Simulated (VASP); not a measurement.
# ErCl (P-6m2) in VASP: a series of runs

The runs below take ErCl through relaxation of cell and atoms, with PBE.

All numbers are computed with VASP 6.6.1; they aren't measurements. Logs are shortened: lines on timing, memory, paths and dates and some standing lists are left out, and cuts for length are marked.

**1. The cell of the first run**

It takes space group P-6m2 (No. 187, hexagonal). The conventional cell has a = 3.442 Å, b = 3.442 Å, c = 4.345 Å, α = 90.00°, β = 90.00°, γ = 120.00°. Er (site symmetry -6m2) has 6 Cl at 2.94 Å and 6 Er at 3.44 Å within 3.9 Å. Within 3.9 Å of Cl (site symmetry -6m2) lie 6 Er at 2.94 Å and 6 Cl at 3.44 Å.

The cell was built from a structure type or drawn by symmetry, and may not be a known phase.

**2. Relaxation of cell and atoms, PBE**

INCAR

```
SYSTEM = ErCl
PREC = Accurate
ENCUT = 500
EDIFF = 1E-7
ISMEAR = 0
SIGMA = 0.1
LREAL = .False.
LASPH = .True.
NELM = 200
ALGO = Normal
ISIF = 3
LWAVE = .False.
LCHARG = .False.
GGA = PE
IBRION = 2
NSW = 100
EDIFFG = -0.01
GGA_COMPAT = .False.
NELMIN = 4
LMAXMIX = 6
```

KPOINTS

```
regular mesh
0
Gamma
  18 18 14
  0 0 0
```

POSCAR

```
ErCl
1.0
    3.4419924448      0.0000000000      0.0000000000
   -1.7209962224      2.9808528968      0.0000000000
    0.0000000000      0.0000000000      4.3445822907
Er Cl
1 1
Direct
    0.0000000000      0.0000000000      0.5000000000
    0.6666666667      0.3333333333      0.0000000000
```

Potentials or basis: VASP PAW PBE potentials, release 64 (Er_3, Cl), 4f in core.

Launch:

```
$ cat potpaw_PBE.64/Er_3/POTCAR potpaw_PBE.64/Cl/POTCAR > POTCAR
$ mpirun -np 1 vasp_std > vasp.out
```

OUTCAR:

```text
SYSTEM = ErCl
   PREC = Accurate
   ENCUT = 500
   EDIFF = 1E-7
   ISMEAR = 0
   LREAL = .False.
   LASPH = .True.
   NELM = 200
   ISIF = 3
   GGA = PE
   IBRION = 2
   NSW = 100
   EDIFFG = -0.01
   NELMIN = 4

 ion  position               nearest neighbor table
   1  0.000  0.000  0.500-   2 2.94   2 2.94   2 2.94   2 2.94   2 2.94   2 2.94
   2  0.667  0.333  0.000-   1 2.94   1 2.94   1 2.94   1 2.94   1 2.94   1 2.94

  LATTYP: Found a hexagonal cell.
 ALAT       =     3.4419924448
 C/A-ratio  =     1.2622288864

  Lattice vectors:

 A1 = (   3.4419924448,   0.0000000000,   0.0000000000)
 A2 = (  -1.7209962224,   2.9808528968,   0.0000000000)
 A3 = (   0.0000000000,   0.0000000000,   4.3445822907)

Analysis of symmetry for initial positions (statically):
=====================================================================
 Subroutine PRICEL returns:
 Original cell was already a primitive cell.

 Routine SETGRP: Setting up the symmetry group for a
 hexagonal supercell.

 Subroutine GETGRP returns: Found 12 space group operations
 (whereof 12 operations were pure point group operations)
 out of a pool of 24 trial point group operations.

The static configuration has the point symmetry D_3h.

Analysis of symmetry for dynamics (positions and initial velocities):
=====================================================================
 Subroutine PRICEL returns:
 Original cell was already a primitive cell.

 Routine SETGRP: Setting up the symmetry group for a
 hexagonal supercell.

 Subroutine GETGRP returns: Found 12 space group operations
 (whereof 12 operations were pure point group operations)
 out of a pool of 24 trial point group operations.

The dynamic configuration has the point symmetry D_3h.

 Subroutine INISYM returns: Found 12 space group operations
 (whereof 12 operations are pure point group operations),
 and found     1 'primitive' translations

----------------------------------------------------------------------------------------

                                     Primitive cell

  volume of cell :      44.5757

  direct lattice vectors                    reciprocal lattice vectors
     3.441992445  0.000000000  0.000000000     0.290529400  0.167737227  0.000000000
    -1.720996222  2.980852897  0.000000000     0.000000000  0.335474455  0.000000000
     0.000000000  0.000000000  4.344582291     0.000000000  0.000000000  0.230171725

  length of vectors
     3.441992445  3.441992445  4.344582291     0.335474455  0.335474455  0.230171725

  position of ions in fractional coordinates (direct lattice)
     0.000000000  0.000000000  0.500000000
     0.666666667  0.333333333  0.000000000

  ion indices of the primitive-cell ions
   primitive index   ion index
                 1           1
                 2           2

----------------------------------------------------------------------------------------

 KPOINTS: regular mesh

Automatic generation of k-mesh.
 Grid dimensions read from file:
 generate k-points for:   18   18   14

 Generating k-lattice:

  Cartesian coordinates                     Fractional coordinates (reciprocal lattice)
     0.016140522  0.009318735  0.000000000     0.055555556  0.000000000  0.000000000
     0.000000000  0.018637470  0.000000000     0.000000000  0.055555556  0.000000000
     0.000000000  0.000000000  0.016440837     0.000000000  0.000000000  0.071428571

  Length of vectors
     0.018637470  0.018637470  0.016440837

[... 61 lines left out ...]
   POTIM  = 0.5000    time-step for ionic-motion
   TEBEG  =    0.0;   TEEND  =   0.0 temperature during run
   PSTRESS=    0.0 pullay stress
   NELECT =      16.0000    total number of electrons
   NUPDOWN=      -1.0000    fix difference up-down
   EMIN   =  10.00;   EMAX   =-10.00  energy-range for DOS
   EFERMI =   0.00;   METHOD = LEGACY
   ISMEAR =     0;   SIGMA  =   0.10  broadening in eV -4-tet -1-fermi 0-gaus
   EFERMI_NEDOS =   21; number of points for ismear=-14 and -15
   IALGO  =     38    algorithm
   IMIX   =      4    mixing-type and parameters
     AMIX     =   0.40;   BMIX     =  1.00
     AMIX_MAG =   1.60;   BMIX_MAG =  1.00
  volume/ion in A,a.u.               =      22.29       150.41
  Fermi-wavevector in a.u.,A,eV,Ry     =   1.163453  2.198606 18.417142  1.353622
  Thomas-Fermi vector in A             =   2.300002
   LORBIT       =      0    0 simple, 1 ext, 2 COOP (PROOUT), +10 PAW based schemes
   GGA     = PE    functional components
   LHFCALC =     F    Hartree Fock is set to
   AEXX    =    0.0000 exact exchange contribution
   IVDW    =     0    specifies the selected vdW correction
   LEPSILON=     F    determine dielectric tensor
   LRPA    =     F    only Hartree local field effects (RPA)
 conjugate gradient relaxation of ions
 non-spin polarized calculation
 Gauss-broadening in eV      SIGMA  =   0.10
  energy-cutoff  :      500.00
  volume of cell :       44.58
 maximum number of plane-waves:      1150
 NGX is ok and might be reduce to    28
   NGX = 13   NGY = 13   NGZ = 15

--------------------------------------- Ionic step        1  -------------------------------------------

 number of electron      16.0000003 magnetization

 Free energy of the ion-electron system (eV)
  ---------------------------------------------------
  ext. energy  EPLUGINS =         0.00000000
  ---------------------------------------------------
  free energy    TOTEN  =        -8.78266725 eV

  energy without entropy =       -8.78161297  energy(sigma->0) =       -8.78214011

------------------------ aborting loop because EDIFF is reached ----------------------------------------

  FORCE on cell =-STRESS in cart. coord.  units (eV):
  Direction    XX          YY          ZZ          XY          YZ          ZX
  --------------------------------------------------------------------------------------
  -------------------------------------------------------------------------------------
  Total        0.0515541      0.0515541     -0.0092688     -0.0000000      0.0000000      0.0000000
  in kB        1.8530003      1.8530003     -0.3331479     -0.0000000      0.0000000      0.0000000
  external PRESSURE =       1.1242842 kB  Pullay stress =       0.0000000 kB

 VOLUME and BASIS-vectors are now :
 -----------------------------------------------------------------------------
  energy-cutoff  :      500.00
  volume of cell :       44.58
      direct lattice vectors                 reciprocal lattice vectors
     3.441992445  0.000000000  0.000000000     0.290529400  0.167737227  0.000000000
    -1.720996222  2.980852897  0.000000000     0.000000000  0.335474455  0.000000000
     0.000000000  0.000000000  4.344582291     0.000000000  0.000000000  0.230171725

 POSITION                                       TOTAL-FORCE (eV/Angst)
 -----------------------------------------------------------------------------------
      0.00000      0.00000      2.17229        -0.000000     -0.000000      0.000000
      1.72100      0.99362      0.00000         0.000000      0.000000      0.000000
 -----------------------------------------------------------------------------------
    total drift:                               -0.000000      0.000000      0.000000

  FREE ENERGIE OF THE ION-ELECTRON SYSTEM (eV)
  ---------------------------------------------------
  free  energy   TOTEN  =        -8.7826672516 eV

  energy  without entropy=       -8.7816129750  energy(sigma->0) =       -8.78214011

--------------------------------------- Ionic step        2  -------------------------------------------

 number of electron      16.0000003 magnetization

 Free energy of the ion-electron system (eV)
  ---------------------------------------------------
  ext. energy  EPLUGINS =         0.00000000
  ---------------------------------------------------
  free energy    TOTEN  =        -8.78273067 eV

  energy without entropy =       -8.78167433  energy(sigma->0) =       -8.78220250

 E-fermi :   6.1086     XC(G=0): -10.2758

 val. band max:        6.0976669208   @ k =   0.3333   0.3333   0.5000
 cond. band min:       6.1368228294   @ k =   0.2222   0.2222   0.0000
 fundamental gap:      0.0391559086
 Fermi energy:         6.1085506858

 k-point     1 :       0.0000    0.0000    0.0000
  band No.  band energies     occupation
      1     -19.8964      2.00000
      2     -19.1983      2.00000
      3     -19.1983      2.00000
      4     -12.7562      2.00000
      5      -0.7791      2.00000
      6       0.8074      2.00000
      7       0.8074      2.00000
      8       2.6557      2.00000
      9       6.4779      0.00000
     10       8.0370      0.00000
     11       8.0370      0.00000
     12       9.4065      0.00000
[... 331 lines left out ...]
 k-point    24 :       0.3889    0.1111    0.0000
  band No.  band energies     occupation
      1     -19.8014      2.00000
      2     -19.7379      2.00000
      3     -19.3665      2.00000
      4     -11.9935      2.00000
      5      -2.1168      2.00000
      6      -1.0102      2.00000
      7       0.0397      2.00000
      8       4.8252      2.00000
      9       6.9571      0.00000
     10       7.5819      0.00000
     11       8.9356      0.00000
     12       9.1015      0.00000

 [... further k-points ...]

------------------------ aborting loop because EDIFF is reached ----------------------------------------

  FORCE on cell =-STRESS in cart. coord.  units (eV):
  Direction    XX          YY          ZZ          XY          YZ          ZX
  --------------------------------------------------------------------------------------
  -------------------------------------------------------------------------------------
  Total       -0.0015201     -0.0015201     -0.0109806      0.0000000      0.0000000      0.0000000
  in kB       -0.0545144     -0.0545144     -0.3937809      0.0000000      0.0000000      0.0000000
  external PRESSURE =      -0.1676033 kB  Pullay stress =       0.0000000 kB

 VOLUME and BASIS-vectors are now :
 -----------------------------------------------------------------------------
  energy-cutoff  :      500.00
  volume of cell :       44.68
      direct lattice vectors                 reciprocal lattice vectors
     3.446272748  0.000000000  0.000000000     0.290168560  0.167528896  0.000000000
    -1.723136374  2.984559748  0.000000000     0.000000000  0.335057792  0.000000000
     0.000000000  0.000000000  4.343610944     0.000000000  0.000000000  0.230223197

 POSITION                                       TOTAL-FORCE (eV/Angst)
 -----------------------------------------------------------------------------------
      1.72314      2.98456      2.17181        -0.000000     -0.000000      0.000000
      1.72314      0.99485      0.00000         0.000000      0.000000      0.000000
 -----------------------------------------------------------------------------------
    total drift:                               -0.000000      0.000000      0.000000

  FREE ENERGIE OF THE ION-ELECTRON SYSTEM (eV)
  ---------------------------------------------------
  free  energy   TOTEN  =        -8.7827306705 eV

  energy  without entropy=       -8.7816743339  energy(sigma->0) =       -8.78220250

 reached required accuracy - stopping structural energy minimisation
```

It took 3.5 min on 1 thread of Intel Xeon Platinum 8375C at 2.90GHz (Ice Lake), shared host; peak memory 0.3 GiB.

Results:

| Property | Result |
| --- | --- |
| Free energy | -8.7827 eV |
| Relaxed volume | 22.34 Å³/atom |
| Relaxed cell | a = 3.446 Å, b = 3.446 Å, c = 4.344 Å, α = 90.00°, β = 90.00°, γ = 120.00° |
| Space group after relaxing (to 0.1 Å) | P-6m2 (No. 187) |
| Energy gained by relaxing | 0.0 meV/atom |
| Ionic steps | 2 |
| Pressure after relaxing | 0.0 GPa |
| Band gap on the k mesh | zero (bands 8 and 9 overlap by 0.12 eV) |

Final structure:
```
CELL_PARAMETERS angstrom
3.44627 0.00000 0.00000
-1.72314 2.98456 0.00000
0.00000 0.00000 4.34361
ATOMIC_POSITIONS crystal
Er 0.00000 0.00000 0.50000
Cl 0.66667 0.33333 0.00000
```

Levels at points of the mesh, in eV from the Fermi level:
| k point | band 4 | band 5 | band 6 | band 7 | band 8 | band 9 | band 10 | band 11 | band 12 |
| --- | --- | --- | --- | --- | --- | --- | --- | --- | --- |
| (0.00, 0.00, 0.00) | -18.86 | -6.89 | -5.30 | -5.30 | -3.45 | 0.37 | 1.93 | 1.93 | 3.30 |
| (0.50, 0.00, 0.00) | -18.10 | -8.39 | -7.13 | -5.76 | -1.67 | 1.57 | 1.62 | 2.06 | 3.29 |
| (0.00, 0.00, 0.50) | -18.47 | -8.61 | -5.29 | -5.29 | -1.09 | 1.20 | 1.20 | 2.96 | 2.97 |
| (0.50, 0.00, 0.50) | -18.17 | -7.91 | -7.21 | -6.09 | -1.31 | 1.02 | 1.86 | 4.09 | 4.77 |

Caveat: spin-orbit coupling is left out, which moves the levels of the heavy elements; the 4f electrons are frozen in the core, so they carry no moment and show no levels; the run has no spin polarisation.

**3. Relaxation of cell and atoms, PBE**

INCAR

```
  ALGO = Normal
  EDIFF = 1E-7
  EDIFFG = -0.001
  ENCUT = 500
  GGA = PE
  GGA_COMPAT = F
  IBRION = 2
  ISIF = 3
  ISMEAR = -1
  LASPH = T
  LCHARG = F
  LMAXMIX = 6
  LREAL = F
  LWAVE = F
  NELM = 200
  NELMIN = 4
  NSW = 80
  PREC = Accurate
  SIGMA = 0.15
```

KPOINTS

```
k-points
0
Gamma
  18 18 14
```

POSCAR is that of step 2.

Potentials or basis: VASP PAW PBE potentials, release 64 (Er_3, Cl), 4f in core.

Launch:

```
$ cat potpaw_PBE.64/Er_3/POTCAR potpaw_PBE.64/Cl/POTCAR > POTCAR
$ mpirun -np 1 vasp_std > vasp.out
```

It took 5.1 min on 1 thread of Intel Xeon Platinum 8375C at 2.90GHz (Ice Lake), shared host; peak memory 0.3 GiB.

Results (log left out):

```yaml
Free_energy: -8.7970 eV
Relaxed_volume: 22.36 Å³/atom
Relaxed_cell: a = 3.447 Å, b = 3.447 Å, c = 4.347 Å, α = 90.00°, β = 90.00°, γ = 120.00°
Space_group_after_relaxing_to_0.1_Å: P-6m2 (No. 187)
Energy_gained_by_relaxing: 0.0 meV/atom
Ionic_steps: 3
Pressure_after_relaxing: 0.0 GPa
Band_gap_on_the_k_mesh: zero (bands 8 and 9 overlap by 0.12 eV)
```

Final structure:
```
Er Cl
1.0
     3.44687    0.00000    0.00000
    -1.72344    2.98508    0.00000
     0.00000    0.00000    4.34671
Er Cl
1 1
Direct
  0.00000 0.00000 0.50000
  0.66667 0.33333 0.00000
```

Levels at points of the mesh, in eV from the Fermi level:
```tsv
k point	band 4	band 5	band 6	band 7	band 8	band 9	band 10	band 11	band 12
(0.00, 0.00, 0.00)	-18.85	-6.88	-5.29	-5.29	-3.45	0.38	1.93	1.93	3.30
(0.50, 0.00, 0.00)	-18.09	-8.37	-7.12	-5.75	-1.67	1.57	1.62	2.07	3.29
(0.00, 0.00, 0.50)	-18.46	-8.60	-5.27	-5.27	-1.09	1.21	1.21	2.97	2.98
(0.50, 0.00, 0.50)	-18.16	-7.89	-7.19	-6.07	-1.31	1.02	1.86	4.09	4.77
```

Caveat: spin-orbit coupling is left out, which moves the levels of the heavy elements; the 4f electrons are frozen in the core, so they carry no moment and show no levels; the run has no spin polarisation.
